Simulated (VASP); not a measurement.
# Rb3W (Pm-3m) in VASP: further runs

Runs on Rb3W. Level: PBE. Tasks: single point, relaxation of cell and atoms.

All numbers are computed with VASP 6.6.1; they aren't measurements. Logs are shortened: lines on timing, memory, paths and dates and some standing lists are left out, and cuts for length are marked.

### 1 The cell of the first run

The structure is cubic, space group Pm-3m (No. 221). Conventional cell: a = 5.735 Å, b = 5.735 Å, c = 5.735 Å, α = 90.00°, β = 90.00°, γ = 90.00°. Rb (site symmetry 4/mmm) has 8 Rb at 4.06 Å and 4 W at 4.06 Å within 5.3 Å. W (site symmetry m-3m) has 12 Rb at 4.06 Å within 5.3 Å.

### 2 Single point, PBE

The input, INCAR:

```
ALGO = Fast
EDIFF = 1E-7
ENCUT = 520
GGA = PE
ISIF = 2
ISMEAR = 0
LASPH = True
LCHARG = True
LELF = True
LREAL = False
LVHAR = True
LWAVE = False
NBANDS = 28
NELM = 100
PREC = Accurate
SIGMA = 0.1
```

The input, KPOINTS:

```
k-points
0
Gamma
  8 8 8
```

The input, POSCAR:

```
Rb3W
1.0
    5.7347094810      0.0000000000      0.0000000000
    0.0000000000      5.7347094810      0.0000000000
    0.0000000000      0.0000000000      5.7347094810
Rb W
3 1
Direct
    0.0000000000      0.5000000000      0.5000000000
    0.5000000000      0.0000000000      0.5000000000
    0.5000000000      0.5000000000      0.0000000000
    0.0000000000      0.0000000000      0.0000000000
```

Potentials or basis: VASP PAW PBE potentials, release 64 (Rb_sv, W_sv).

Started as:

```bash
$ cat potpaw_PBE.64/Rb_sv/POTCAR potpaw_PBE.64/W_sv/POTCAR > POTCAR
$ mpirun -np 1 vasp_std > vasp.out
```

OUTCAR:

```text
EDIFF = 1E-7
   ENCUT = 520
   GGA = PE
   ISIF = 2
   ISMEAR = 0
   LASPH = True
   LREAL = False
   NELM = 100
   PREC = Accurate

 ion  position               nearest neighbor table
   1  0.000  0.500  0.500-   2 4.06   3 4.06   4 4.06   3 4.06   4 4.06   2 4.06   4 4.06   4 4.06
                             2 4.06   3 4.06   3 4.06   2 4.06
   2  0.500  0.000  0.500-   1 4.06   3 4.06   4 4.06   3 4.06   4 4.06   1 4.06   3 4.06   3 4.06
                             1 4.06   4 4.06   4 4.06   1 4.06
   3  0.500  0.500  0.000-   1 4.06   2 4.06   4 4.06   1 4.06   2 4.06   2 4.06   4 4.06   2 4.06
                             1 4.06   4 4.06   1 4.06   4 4.06
   4  0.000  0.000  0.000-   1 4.06   2 4.06   3 4.06   1 4.06   2 4.06   1 4.06   3 4.06   1 4.06
                             2 4.06   3 4.06   2 4.06   3 4.06

  LATTYP: Found a simple cubic cell.
 ALAT       =     5.7347094810

  Lattice vectors:

 A1 = (   5.7347094810,   0.0000000000,   0.0000000000)
 A2 = (   0.0000000000,   5.7347094810,   0.0000000000)
 A3 = (   0.0000000000,   0.0000000000,   5.7347094810)

Analysis of symmetry for initial positions (statically):
=====================================================================
 Subroutine PRICEL returns:
 Original cell was already a primitive cell.

 Routine SETGRP: Setting up the symmetry group for a
 simple cubic supercell.

 Subroutine GETGRP returns: Found 48 space group operations
 (whereof 48 operations were pure point group operations)
 out of a pool of 48 trial point group operations.

The static configuration has the point symmetry O_h .

Analysis of symmetry for dynamics (positions and initial velocities):
=====================================================================
 Subroutine PRICEL returns:
 Original cell was already a primitive cell.

 Routine SETGRP: Setting up the symmetry group for a
 simple cubic supercell.

 Subroutine GETGRP returns: Found 48 space group operations
 (whereof 48 operations were pure point group operations)
 out of a pool of 48 trial point group operations.

The dynamic configuration has the point symmetry O_h .

 Subroutine INISYM returns: Found 48 space group operations
 (whereof 48 operations are pure point group operations),
 and found     1 'primitive' translations

----------------------------------------------------------------------------------------

                                     Primitive cell

  volume of cell :     188.5968

  direct lattice vectors                    reciprocal lattice vectors
     5.734709481  0.000000000  0.000000000     0.174376750  0.000000000  0.000000000
     0.000000000  5.734709481  0.000000000     0.000000000  0.174376750  0.000000000
     0.000000000  0.000000000  5.734709481     0.000000000  0.000000000  0.174376750

  length of vectors
     5.734709481  5.734709481  5.734709481     0.174376750  0.174376750  0.174376750

  position of ions in fractional coordinates (direct lattice)
     0.000000000  0.500000000  0.500000000
     0.500000000  0.000000000  0.500000000
     0.500000000  0.500000000  0.000000000
     0.000000000  0.000000000  0.000000000

  ion indices of the primitive-cell ions
   primitive index   ion index
                 1           1
                 2           2
                 3           3
                 4           4

----------------------------------------------------------------------------------------

 KPOINTS: k-points

Automatic generation of k-mesh.
 Grid dimensions read from file:
 generate k-points for:    8    8    8

 Generating k-lattice:

  Cartesian coordinates                     Fractional coordinates (reciprocal lattice)
     0.021797094  0.000000000  0.000000000     0.125000000  0.000000000  0.000000000
     0.000000000  0.021797094  0.000000000     0.000000000  0.125000000  0.000000000
     0.000000000  0.000000000  0.021797094     0.000000000  0.000000000  0.125000000

  Length of vectors
     0.021797094  0.021797094  0.021797094

  Shift w.r.t. Gamma in fractional coordinates (k-lattice)
     0.000000000  0.000000000  0.000000000

 Subroutine IBZKPT returns following result:
 ===========================================

 Found     35 irreducible k-points:

 Following reciprocal coordinates:
            Coordinates               Weight
  0.000000  0.000000  0.000000      1.000000
  0.125000  0.000000  0.000000      6.000000
  0.250000  0.000000  0.000000      6.000000
  0.375000  0.000000  0.000000      6.000000
  0.500000  0.000000  0.000000      3.000000
  0.125000  0.125000  0.000000     12.000000
[... 16 lines left out ...]
  0.375000  0.375000  0.125000     24.000000
  0.500000  0.375000  0.125000     24.000000
 [... further k-points ...]
   k-points           NKPTS =     35   k-points in BZ     NKDIM =     35   number of bands    NBANDS=     28
   number of dos      NEDOS =    301   number of ions     NIONS =      4
   total plane-waves  NPLWV = 110592
   dimension x,y,z NGX =    48 NGY =   48 NGZ =   48
   dimension x,y,z NGXF=    96 NGYF=   96 NGZF=   96
   ions per type =               3   1
   NGX,Y,Z   is equivalent  to a cutoff of  13.91, 13.91, 13.91 a.u.
   NGXF,Y,Z  is equivalent  to a cutoff of  27.83, 27.83, 27.83 a.u.
 SYSTEM =  unknown system
   PREC   = accura    normal or accurate (medium, high low for compatibility)
   ISTART =      0    job   : 0-new  1-cont  2-samecut
   ICHARG =      2    charge: 1-file 2-atom 10-const
   ISPIN  =      1    spin polarized calculation?
   LNONCOLLINEAR =      F non collinear calculations
   LSORBIT =      F    spin-orbit coupling
   LASPH  =      T    aspherical Exc in radial PAW
   ENCUT  =  520.0 eV  38.22 Ry    6.18 a.u.  10.66 10.66 10.66*2*pi/ulx,y,z
   NELM   =    100;   NELMIN=  2; NELMDL= -5     # of ELM steps
   EDIFF  = 0.1E-06   stopping-criterion for ELM
   LREAL  =      F    real-space projection
   EDIFFG = 0.1E-05   stopping-criterion for IOM
   NSW    =      0    number of steps for IOM
   IBRION =     -1    ionic relax: 0-MD 1-quasi-New 2-CG
   NFREE  =      0    steps in history (QN), initial steepest desc. (CG)
   ISIF   =      2    stress and relaxation
   ISYM   =      2    0-nonsym 1-usesym 2-fastsym
   POTIM  = 0.5000    time-step for ionic-motion
   TEBEG  =    0.0;   TEEND  =   0.0 temperature during run
   PSTRESS=    0.0 pullay stress
   NELECT =      41.0000    total number of electrons
   NUPDOWN=      -1.0000    fix difference up-down
   EMIN   =  10.00;   EMAX   =-10.00  energy-range for DOS
   EFERMI =   0.00;   METHOD = LEGACY
   ISMEAR =     0;   SIGMA  =   0.10  broadening in eV -4-tet -1-fermi 0-gaus
   EFERMI_NEDOS =   21; number of points for ismear=-14 and -15
   IALGO  =     68    algorithm
   IMIX   =      4    mixing-type and parameters
     AMIX     =   0.40;   BMIX     =  1.00
     AMIX_MAG =   1.60;   BMIX_MAG =  1.00
  volume/ion in A,a.u.               =      47.15       318.18
  Fermi-wavevector in a.u.,A,eV,Ry     =   0.984369  1.860188 13.183811  0.968983
  Thomas-Fermi vector in A             =   2.115597
   LORBIT       =      0    0 simple, 1 ext, 2 COOP (PROOUT), +10 PAW based schemes
   GGA     = PE    functional components
   LHFCALC =     F    Hartree Fock is set to
   AEXX    =    0.0000 exact exchange contribution
   IVDW    =     0    specifies the selected vdW correction
   LEPSILON=     F    determine dielectric tensor
   LRPA    =     F    only Hartree local field effects (RPA)
 non-spin polarized calculation
 RMM-DIIS sequential band-by-band and
 Gauss-broadening in eV      SIGMA  =   0.10
  energy-cutoff  :      520.00
  volume of cell :      188.60
 maximum number of plane-waves:      5112
 NGX is ok and might be reduce to    48

 number of electron      40.9999998 magnetization

 Free energy of the ion-electron system (eV)
  ---------------------------------------------------
  ext. energy  EPLUGINS =         0.00000000
  ---------------------------------------------------
  free energy    TOTEN  =        -7.61759755 eV

  energy without entropy =       -7.49509629  energy(sigma->0) =       -7.55634692

 E-fermi :   1.4622     XC(G=0):  -7.4969

 val. band max:        1.4614478164   @ k =   0.3750   0.1250   0.1250
 cond. band min:       1.4635360557   @ k =   0.5000   0.1250   0.1250
 fundamental gap:      0.0020882393
 Fermi energy:         1.4621729490

 k-point     1 :       0.0000    0.0000    0.0000
  band No.  band energies     occupation
      1     -72.3677      2.00000
      2     -36.5419      2.00000
      3     -36.5419      2.00000
      4     -36.5419      2.00000
      5     -26.7033      2.00000
      6     -26.6331      2.00000
[... 20 lines left out ...]
     27       4.7599      0.00000
     28       4.7659      0.00000

 k-point     2 :       0.1250    0.0000    0.0000
  band No.  band energies     occupation
      1     -72.3677      2.00000
      2     -36.5419      2.00000
      3     -36.5419      2.00000
      4     -36.5419      2.00000
      5     -26.7009      2.00000
      6     -26.6355      2.00000
[... 20 lines left out ...]
     27       4.7485      0.00000
     28       4.8779      0.00000

 k-point     3 :       0.2500    0.0000    0.0000
  band No.  band energies     occupation
      1     -72.3677      2.00000
      2     -36.5419      2.00000
      3     -36.5419      2.00000
      4     -36.5419      2.00000
      5     -26.6943      2.00000
      6     -26.6420      2.00000
[... 20 lines left out ...]
     27       4.6833      0.00000
     28       5.0305      0.00000

 k-point     4 :       0.3750    0.0000    0.0000
  band No.  band energies     occupation
      1     -72.3677      2.00000
      2     -36.5419      2.00000
      3     -36.5419      2.00000
      4     -36.5419      2.00000
      5     -26.6853      2.00000
      6     -26.6509      2.00000
[... 578 lines left out ...]
     27       4.5227      0.00000
     28       4.6436      0.00000

 k-point    23 :       0.3750    0.3750    0.1250
  band No.  band energies     occupation
      1     -72.3677      2.00000
      2     -36.5419      2.00000
      3     -36.5419      2.00000
      4     -36.5419      2.00000
      5     -26.6698      2.00000
      6     -26.6528      2.00000
[... 20 lines left out ...]
     27       4.4531      0.00000
     28       4.6056      0.00000

 k-point    24 :       0.5000    0.3750    0.1250
  band No.  band energies     occupation
      1     -72.3677      2.00000
      2     -36.5419      2.00000
      3     -36.5419      2.00000
      4     -36.5419      2.00000
      5     -26.6645      2.00000
      6     -26.6562      2.00000
[... 20 lines left out ...]
     27       4.4686      0.00000
     28       4.5500      0.00000

 [... further k-points ...]

------------------------ aborting loop because EDIFF is reached ----------------------------------------

  FORCE on cell =-STRESS in cart. coord.  units (eV):
  Direction    XX          YY          ZZ          XY          YZ          ZX
  --------------------------------------------------------------------------------------
  -------------------------------------------------------------------------------------
  Total        0.0101952      0.0101952      0.0101952      0.0000000      0.0000000      0.0000000
  in kB        0.0866112      0.0866112      0.0866112      0.0000000      0.0000000      0.0000000
  external PRESSURE =       0.0866112 kB  Pullay stress =       0.0000000 kB

 VOLUME and BASIS-vectors are now :
 -----------------------------------------------------------------------------
  energy-cutoff  :      520.00
  volume of cell :      188.60
      direct lattice vectors                 reciprocal lattice vectors
     5.734709481  0.000000000  0.000000000     0.174376750  0.000000000  0.000000000
     0.000000000  5.734709481  0.000000000     0.000000000  0.174376750  0.000000000
     0.000000000  0.000000000  5.734709481     0.000000000  0.000000000  0.174376750

 POSITION                                       TOTAL-FORCE (eV/Angst)
 -----------------------------------------------------------------------------------
      0.00000      2.86735      2.86735         0.000000      0.000000      0.000000
      2.86735      0.00000      2.86735         0.000000      0.000000      0.000000
      2.86735      2.86735      0.00000         0.000000      0.000000      0.000000
      0.00000      0.00000      0.00000         0.000000      0.000000      0.000000
 -----------------------------------------------------------------------------------
    total drift:                                0.000000      0.000000     -0.000000

  FREE ENERGIE OF THE ION-ELECTRON SYSTEM (eV)
  ---------------------------------------------------
  free  energy   TOTEN  =        -7.6175975466 eV

  energy  without entropy=       -7.4950962925  energy(sigma->0) =       -7.55634692
```

It took 7.5 min on 1 thread of Intel Xeon Platinum 8488C (Sapphire Rapids), shared host; peak memory 0.42 GiB.

What came out:

```
Free energy            : -7.6176 eV
Pressure               : 0.0 GPa
Band gap on the k mesh : zero (an odd number of electrons rules out a gap without spin polarisation)
```

Caveat: spin-orbit coupling is left out, which moves the levels of the heavy elements.

### 3 Single point, PBE

The input, INCAR:

```
SYSTEM = Rb3W
PREC = Accurate
ENCUT = 520
EDIFF = 1E-6
ISMEAR = 0
SIGMA = 0.1
LREAL = .FALSE.
LASPH = .TRUE.
NELM = 60
ALGO = Fast
ISIF = 2
LWAVE = .FALSE.
LCHARG = .FALSE.
GGA = PE
NBANDS = 28
```

The input, KPOINTS:

```
regular mesh
0
G
  8 8 8
  0 0 0
```

The input, POSCAR:

```
Rb3W
1.0
    5.7348562698      0.0000000000      0.0000000000
    0.0000000000      5.7348562698      0.0000000000
    0.0000000000      0.0000000000      5.7348562698
Rb W
3 1
Direct
    0.0000000000      0.5000000000      0.5000000000
    0.5000000000      0.0000000000      0.5000000000
    0.5000000000      0.5000000000      0.0000000000
    0.0000000000      0.0000000000      0.0000000000
```

Potentials or basis: VASP PAW PBE potentials, release 64 (Rb_sv, W_sv).

Started as:

```bash
$ cat potpaw_PBE.64/Rb_sv/POTCAR potpaw_PBE.64/W_sv/POTCAR > POTCAR
$ mpirun -np 1 vasp_std > vasp.out
```

Run time: 5.5 min. Hardware: 1 thread of Intel Xeon Platinum 8488C (Sapphire Rapids), shared host; peak memory 0.41 GiB.

It converged, with:

* Free energy: -7.6176 eV
* Pressure: 0.0 GPa
* Band gap on the k mesh: zero (an odd number of electrons rules out a gap without spin polarisation)

Levels at points of the mesh, in eV from the Fermi level:
| k point | band 17 | band 18 | band 19 | band 20 | band 21 | band 22 | band 23 | band 24 |
| --- | --- | --- | --- | --- | --- | --- | --- | --- |
| (0.00, 0.00, 0.00) | -3.28 | -0.51 | -0.51 | -0.13 | -0.11 | -0.11 | -0.11 | 2.55 |
| (0.50, 0.00, 0.00) | -2.43 | -0.86 | -0.23 | -0.02 | 0.07 | 0.07 | 0.17 | 1.17 |
| (0.50, 0.50, 0.00) | -2.00 | -0.37 | 0.01 | 0.07 | 0.07 | 0.16 | 0.16 | 0.33 |
| (0.50, 0.50, 0.50) | -2.12 | -0.47 | -0.47 | -0.47 | 0.26 | 0.26 | 1.41 | 1.41 |

Caveat: spin-orbit coupling is left out, which moves the levels of the heavy elements.

### 4 Single point, PBE

The input, INCAR:

```
SYSTEM = Rb3W
  PREC = Accurate
  ENCUT = 520
  EDIFF = 1E-6
  ISMEAR = 0
  SIGMA = 0.1
  LREAL = .FALSE.
  LASPH = .TRUE.
  NELM = 60
  ALGO = Fast
  ISIF = 2
  LWAVE = .FALSE.
  LCHARG = .FALSE.
  GGA = PE
  NBANDS = 28
```

KPOINTS is that of step 3.

The input, POSCAR:

```
Rb3W
1.0
    5.7350098744      0.0000000000      0.0000000000
    0.0000000000      5.7350098744      0.0000000000
    0.0000000000      0.0000000000      5.7350098744
Rb W
3 1
Direct
    0.0000000000      0.5000000000      0.5000000000
    0.5000000000      0.0000000000      0.5000000000
    0.5000000000      0.5000000000      0.0000000000
    0.0000000000      0.0000000000      0.0000000000
```

Started as:

```bash
$ cat potpaw_PBE.64/Rb_sv/POTCAR potpaw_PBE.64/W_sv/POTCAR > POTCAR
$ mpirun -np 1 vasp_std > vasp.out
```

Run time: 4.4 min. Hardware: 1 thread of Intel Xeon Platinum 8488C (Sapphire Rapids), shared host; peak memory 0.41 GiB.

Results (log left out):

```yaml
Free_energy: -7.6176 eV
Pressure: 0.0 GPa
Band_gap_on_the_k_mesh: zero (an odd number of electrons rules out a gap without spin polarisation)
```

Levels at points of the mesh, in eV from the Fermi level:
```csv
k point,band 18,band 19,band 20,band 21,band 22,band 23
"(0.00, 0.00, 0.00)",-0.51,-0.51,-0.13,-0.11,-0.11,-0.11
"(0.50, 0.00, 0.00)",-0.86,-0.23,-0.02,0.07,0.07,0.17
"(0.50, 0.50, 0.00)",-0.37,0.01,0.07,0.07,0.16,0.16
"(0.50, 0.50, 0.50)",-0.47,-0.47,-0.47,0.26,0.26,1.41
```

Caveat: spin-orbit coupling is left out, which moves the levels of the heavy elements.

(Continued in part 2 of 2.)
